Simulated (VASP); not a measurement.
# Ta3Se (Pm-3m) in VASP: single point with PBE

Aim: the single point of Ta3Se with PBE.

Everything below comes from runs of VASP 6.6.1. Logs are shortened: lines on timing, memory, paths and dates and some standing lists are left out, and cuts for length are marked.

## Step 1: The cell of the first run

Symmetry: Pm-3m, No. 221, cubic system. The conventional cell has a = 4.151 Å, b = 4.151 Å, c = 4.151 Å, α = 90.00°, β = 90.00°, γ = 90.00°. Within 3.9 Å of Ta (site symmetry 4/mmm) lie 8 Ta at 2.94 Å and 4 Se at 2.94 Å. Within 3.9 Å of Se (site symmetry m-3m) lie 12 Ta at 2.94 Å.

## Step 2: Single point, PBE

Input file INCAR:

```
SYSTEM = Ta3Se
PREC     = Accurate       ! precision mode
ENCUT    = 500            ! plane-wave cutoff, eV
EDIFF    = 1E-6           ! SCF threshold, eV
ISMEAR   = 0              ! smearing method
SIGMA    = 0.1            ! smearing width, eV
LREAL    = .FALSE.        ! projectors in reciprocal space
LASPH    = .TRUE.         ! aspherical terms in the spheres
NELM     = 120            ! most SCF steps
ALGO     = Normal         ! electronic algorithm
ISIF     = 2              ! what is computed and relaxed
LWAVE    = .FALSE.        ! write WAVECAR
LCHARG   = .FALSE.        ! write CHGCAR
GGA      = PE             ! functional
NBANDS   = 28             ! bands
GGA_COMPAT= .FALSE.
```

Input file KPOINTS:

```
regular mesh
0
G
  10 10 10
  0 0 0
```

Input file POSCAR:

```
Ta3Se
1.0
    4.1514501147      0.0000000000      0.0000000000
    0.0000000000      4.1514501147      0.0000000000
    0.0000000000      0.0000000000      4.1514501147
Ta Se
3 1
Direct
    0.0000000000      0.5000000000      0.5000000000
    0.5000000000      0.0000000000      0.5000000000
    0.5000000000      0.5000000000      0.0000000000
    0.0000000000      0.0000000000      0.0000000000
```

Potentials or basis: VASP PAW PBE potentials, release 64 (Ta_pv, Se).

Launch:

```
cat potpaw_PBE.64/Ta_pv/POTCAR potpaw_PBE.64/Se/POTCAR > POTCAR
mpirun -np 1 vasp_std > vasp.out
```

OUTCAR:

```text
SYSTEM = Ta3Se
   PREC = Accurate
   ENCUT = 500
   EDIFF = 1E-6
   ISMEAR = 0
   LREAL = .FALSE.
   LASPH = .TRUE.
   NELM = 120
   ISIF = 2
   GGA = PE

 ion  position               nearest neighbor table
   1  0.000  0.500  0.500-   2 2.94   3 2.94   4 2.94   3 2.94   4 2.94   2 2.94   4 2.94   4 2.94
                             2 2.94   3 2.94   3 2.94   2 2.94
   2  0.500  0.000  0.500-   1 2.94   3 2.94   4 2.94   3 2.94   4 2.94   1 2.94   3 2.94   3 2.94
                             1 2.94   4 2.94   4 2.94   1 2.94
   3  0.500  0.500  0.000-   1 2.94   2 2.94   4 2.94   1 2.94   2 2.94   2 2.94   4 2.94   2 2.94
                             1 2.94   4 2.94   1 2.94   4 2.94
   4  0.000  0.000  0.000-   1 2.94   2 2.94   3 2.94   1 2.94   2 2.94   1 2.94   3 2.94   1 2.94
                             2 2.94   3 2.94   2 2.94   3 2.94

  LATTYP: Found a simple cubic cell.
 ALAT       =     4.1514501147

  Lattice vectors:

 A1 = (   4.1514501147,   0.0000000000,   0.0000000000)
 A2 = (   0.0000000000,   4.1514501147,   0.0000000000)
 A3 = (   0.0000000000,   0.0000000000,   4.1514501147)

Analysis of symmetry for initial positions (statically):
=====================================================================
 Subroutine PRICEL returns:
 Original cell was already a primitive cell.

 Routine SETGRP: Setting up the symmetry group for a
 simple cubic supercell.

 Subroutine GETGRP returns: Found 48 space group operations
 (whereof 48 operations were pure point group operations)
 out of a pool of 48 trial point group operations.

The static configuration has the point symmetry O_h .

Analysis of symmetry for dynamics (positions and initial velocities):
=====================================================================
 Subroutine PRICEL returns:
 Original cell was already a primitive cell.

 Routine SETGRP: Setting up the symmetry group for a
 simple cubic supercell.

 Subroutine GETGRP returns: Found 48 space group operations
 (whereof 48 operations were pure point group operations)
 out of a pool of 48 trial point group operations.

The dynamic configuration has the point symmetry O_h .

 Subroutine INISYM returns: Found 48 space group operations
 (whereof 48 operations are pure point group operations),
 and found     1 'primitive' translations

----------------------------------------------------------------------------------------

                                     Primitive cell

  volume of cell :      71.5483

  direct lattice vectors                    reciprocal lattice vectors
     4.151450115  0.000000000  0.000000000     0.240879686  0.000000000  0.000000000
     0.000000000  4.151450115  0.000000000     0.000000000  0.240879686  0.000000000
     0.000000000  0.000000000  4.151450115     0.000000000  0.000000000  0.240879686

  length of vectors
     4.151450115  4.151450115  4.151450115     0.240879686  0.240879686  0.240879686

  position of ions in fractional coordinates (direct lattice)
     0.000000000  0.500000000  0.500000000
     0.500000000  0.000000000  0.500000000
     0.500000000  0.500000000  0.000000000
     0.000000000  0.000000000  0.000000000

  ion indices of the primitive-cell ions
   primitive index   ion index
                 1           1
                 2           2
                 3           3
                 4           4

----------------------------------------------------------------------------------------

 KPOINTS: regular mesh

Automatic generation of k-mesh.
 Grid dimensions read from file:
 generate k-points for:   10   10   10

 Generating k-lattice:

  Cartesian coordinates                     Fractional coordinates (reciprocal lattice)
     0.024087969  0.000000000  0.000000000     0.100000000  0.000000000  0.000000000
     0.000000000  0.024087969  0.000000000     0.000000000  0.100000000  0.000000000
     0.000000000  0.000000000  0.024087969     0.000000000  0.000000000  0.100000000

  Length of vectors
     0.024087969  0.024087969  0.024087969

  Shift w.r.t. Gamma in fractional coordinates (k-lattice)
     0.000000000  0.000000000  0.000000000

 Subroutine IBZKPT returns following result:
 ===========================================

 Found     56 irreducible k-points:

 Following reciprocal coordinates:
            Coordinates               Weight
  0.000000  0.000000  0.000000      1.000000
  0.100000  0.000000  0.000000      6.000000
  0.200000  0.000000  0.000000      6.000000
  0.300000  0.000000  0.000000      6.000000
  0.400000  0.000000  0.000000      6.000000
  0.500000  0.000000  0.000000      3.000000
[... 16 lines left out ...]
  0.200000  0.100000  0.100000     24.000000
  0.300000  0.100000  0.100000     24.000000
 [... further k-points ...]
   k-points           NKPTS =     56   k-points in BZ     NKDIM =     56   number of bands    NBANDS=     28
   number of dos      NEDOS =    301   number of ions     NIONS =      4
   total plane-waves  NPLWV =  27000
   dimension x,y,z NGX =    30 NGY =   30 NGZ =   30
   dimension x,y,z NGXF=    60 NGYF=   60 NGZF=   60
   ions per type =               3   1
   NGX,Y,Z   is equivalent  to a cutoff of  12.01, 12.01, 12.01 a.u.
   NGXF,Y,Z  is equivalent  to a cutoff of  24.03, 24.03, 24.03 a.u.
 SYSTEM =  Ta3Se
   PREC   = accura    normal or accurate (medium, high low for compatibility)
   ISTART =      0    job   : 0-new  1-cont  2-samecut
   ICHARG =      2    charge: 1-file 2-atom 10-const
   ISPIN  =      1    spin polarized calculation?
   LNONCOLLINEAR =      F non collinear calculations
   LSORBIT =      F    spin-orbit coupling
   LASPH  =      T    aspherical Exc in radial PAW
   ENCUT  =  500.0 eV  36.75 Ry    6.06 a.u.   7.57  7.57  7.57*2*pi/ulx,y,z
   NELM   =    120;   NELMIN=  2; NELMDL= -5     # of ELM steps
   EDIFF  = 0.1E-05   stopping-criterion for ELM
   LREAL  =      F    real-space projection
   EDIFFG = 0.1E-04   stopping-criterion for IOM
   NSW    =      0    number of steps for IOM
   IBRION =     -1    ionic relax: 0-MD 1-quasi-New 2-CG
   NFREE  =      0    steps in history (QN), initial steepest desc. (CG)
   ISIF   =      2    stress and relaxation
   ISYM   =      2    0-nonsym 1-usesym 2-fastsym
   POTIM  = 0.5000    time-step for ionic-motion
   TEBEG  =    0.0;   TEEND  =   0.0 temperature during run
   PSTRESS=    0.0 pullay stress
   NELECT =      39.0000    total number of electrons
   NUPDOWN=      -1.0000    fix difference up-down
   EMIN   =  10.00;   EMAX   =-10.00  energy-range for DOS
   EFERMI =   0.00;   METHOD = LEGACY
   ISMEAR =     0;   SIGMA  =   0.10  broadening in eV -4-tet -1-fermi 0-gaus
   EFERMI_NEDOS =   21; number of points for ismear=-14 and -15
   IALGO  =     38    algorithm
   IMIX   =      4    mixing-type and parameters
     AMIX     =   0.40;   BMIX     =  1.00
     AMIX_MAG =   1.60;   BMIX_MAG =  1.00
  volume/ion in A,a.u.               =      17.89       120.71
  Fermi-wavevector in a.u.,A,eV,Ry     =   1.337303  2.527137 24.332384  1.788380
  Thomas-Fermi vector in A             =   2.465862
   LORBIT       =      0    0 simple, 1 ext, 2 COOP (PROOUT), +10 PAW based schemes
   GGA     = PE    functional components
   LHFCALC =     F    Hartree Fock is set to
   AEXX    =    0.0000 exact exchange contribution
   IVDW    =     0    specifies the selected vdW correction
   LEPSILON=     F    determine dielectric tensor
   LRPA    =     F    only Hartree local field effects (RPA)
 non-spin polarized calculation
 Gauss-broadening in eV      SIGMA  =   0.10
  energy-cutoff  :      500.00
  volume of cell :       71.55
 maximum number of plane-waves:      1856
   NGX = 15   NGY = 15   NGZ = 15

 number of electron      39.0000003 magnetization

 Free energy of the ion-electron system (eV)
  ---------------------------------------------------
  ext. energy  EPLUGINS =         0.00000000
  ---------------------------------------------------
  free energy    TOTEN  =       -37.90951238 eV

  energy without entropy =      -37.89824595  energy(sigma->0) =      -37.90387917

 E-fermi :   7.0180     XC(G=0): -12.2903

 val. band max:        7.0009522269   @ k =   0.4000   0.4000   0.0000
 cond. band min:       7.0185578408   @ k =   0.3000   0.3000   0.1000
 fundamental gap:      0.0176056139
 Fermi energy:         7.0180005375

 k-point     1 :       0.0000    0.0000    0.0000
  band No.  band energies     occupation
      1     -27.9202      2.00000
      2     -27.9202      2.00000
      3     -27.9202      2.00000
      4     -27.5074      2.00000
      5     -27.5074      2.00000
      6     -27.5074      2.00000
[... 20 lines left out ...]
     27      13.2868      0.00000
     28      13.2868      0.00000

 k-point     2 :       0.1000    0.0000    0.0000
  band No.  band energies     occupation
      1     -27.9093      2.00000
      2     -27.9093      2.00000
      3     -27.9051      2.00000
      4     -27.5110      2.00000
      5     -27.5110      2.00000
      6     -27.5090      2.00000
[... 20 lines left out ...]
     27      12.0744      0.00000
     28      12.1715      0.00000

 k-point     3 :       0.2000    0.0000    0.0000
  band No.  band energies     occupation
      1     -27.8785      2.00000
      2     -27.8785      2.00000
      3     -27.8612      2.00000
      4     -27.5226      2.00000
      5     -27.5226      2.00000
      6     -27.5132      2.00000
[... 20 lines left out ...]
     27      10.9109      0.00000
     28      11.5005      0.00000

 k-point     4 :       0.3000    0.0000    0.0000
  band No.  band energies     occupation
      1     -27.8340      2.00000
      2     -27.8340      2.00000
      3     -27.7944      2.00000
      4     -27.5430      2.00000
      5     -27.5430      2.00000
      6     -27.5185      2.00000
[... 578 lines left out ...]
     27      11.1386      0.00000
     28      11.5444      0.00000

 k-point    23 :       0.2000    0.1000    0.1000
  band No.  band energies     occupation
      1     -27.9176      2.00000
      2     -27.8372      2.00000
      3     -27.8086      2.00000
      4     -27.5609      2.00000
      5     -27.5366      2.00000
      6     -27.4673      2.00000
[... 20 lines left out ...]
     27      10.7092      0.00000
     28      11.2157      0.00000

 k-point    24 :       0.3000    0.1000    0.1000
  band No.  band energies     occupation
      1     -27.8843      2.00000
      2     -27.7958      2.00000
      3     -27.7530      2.00000
      4     -27.5964      2.00000
      5     -27.5419      2.00000
      6     -27.4556      2.00000
[... 20 lines left out ...]
     27      10.1941      0.00000
     28      11.0899      0.00000

 [... further k-points ...]

------------------------ aborting loop because EDIFF is reached ----------------------------------------

  FORCE on cell =-STRESS in cart. coord.  units (eV):
  Direction    XX          YY          ZZ          XY          YZ          ZX
  --------------------------------------------------------------------------------------
  -------------------------------------------------------------------------------------
  Total        0.0591733      0.0591733      0.0591733      0.0000000      0.0000000     -0.0000000
  in kB        1.3250650      1.3250650      1.3250650      0.0000000      0.0000000     -0.0000000
  external PRESSURE =       1.3250650 kB  Pullay stress =       0.0000000 kB

 VOLUME and BASIS-vectors are now :
 -----------------------------------------------------------------------------
  energy-cutoff  :      500.00
  volume of cell :       71.55
      direct lattice vectors                 reciprocal lattice vectors
     4.151450115  0.000000000  0.000000000     0.240879686  0.000000000  0.000000000
     0.000000000  4.151450115  0.000000000     0.000000000  0.240879686  0.000000000
     0.000000000  0.000000000  4.151450115     0.000000000  0.000000000  0.240879686

 POSITION                                       TOTAL-FORCE (eV/Angst)
 -----------------------------------------------------------------------------------
      0.00000      2.07573      2.07573         0.000000      0.000000      0.000000
      2.07573      0.00000      2.07573         0.000000      0.000000      0.000000
      2.07573      2.07573      0.00000         0.000000      0.000000      0.000000
      0.00000      0.00000      0.00000         0.000000      0.000000      0.000000
 -----------------------------------------------------------------------------------
    total drift:                                0.000000      0.000000     -0.000000

  FREE ENERGIE OF THE ION-ELECTRON SYSTEM (eV)
  ---------------------------------------------------
  free  energy   TOTEN  =       -37.9095123812 eV

  energy  without entropy=      -37.8982459539  energy(sigma->0) =      -37.90387917
```

Run time: 62 s. Hardware: 1 thread of Intel Xeon (Emerald Rapids), shared host; peak memory 0.23 GiB.

Results:

| Quantity | Value |
| --- | --- |
| Free energy | -37.9095 eV |
| Pressure | 0.1 GPa |
| Band gap on the k mesh | zero (an odd number of electrons rules out a gap without spin polarisation) |

Caveat: spin-orbit coupling is left out, which moves the levels of the heavy elements.
